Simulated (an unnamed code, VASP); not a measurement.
## GeSeO: VASP beside the unnamed code

```xyz
3
Lattice="3.2471 0.0000 0.0000 -1.6235 2.8120 0.0000 0.0000 0.0000 28.8412" Properties=species:S:1:pos:R:3 pbc="T T T"
Ge    0.0000    0.0000    9.2446
O     0.0000    1.8747   10.1122
Se    1.6235    0.9373    7.6432
```

Alike in both runs: task single point; functional PBE; k mesh 12 × 12 × 1; occupations fermi-dirac, width 0.02 eV; non-collinear spin, spin-orbit coupling.

```csv
,VASP,unnamed code
version,VASP 6.6.1,unnamed code
potentials or method,"VASP PAW PBE potentials, release 64 (Ge_d, O, Se)","plane waves, PAW"
plane-wave cutoff (eV),520,420
valence electrons in the cell,26,36
```

```csv
,VASP,unnamed code,unnamed code less VASP
rms of the force components (eV/Å),0.238,0.225,-0.0135
```

Atom by atom the forces differ by 0.014 eV/Å (rms over components). VASP's potentials hold 26 valence electrons a cell and the unnamed code's 36, so a difference there can come from the potentials and not from the codes.

Run times:

|  | VASP | unnamed code |
| --- | --- | --- |
| wall time | not given | 23 s |
| run on | 1 core | 4 threads |
| processor | Intel Xeon 8259CL | Arm Neoverse V2 |
| launch command | `mpirun -np 1 vasp_ncl > vasp.out` | `dft run input.yaml --threads 4 --pin off --max-ram 5529MiB --backend cpu --events-out ev --progress --plain --runs-dir out` |

Each run was timed once on a host shared with other jobs, which can slow it. A run may also have computed things that aren't shown. The unnamed code was a development build.
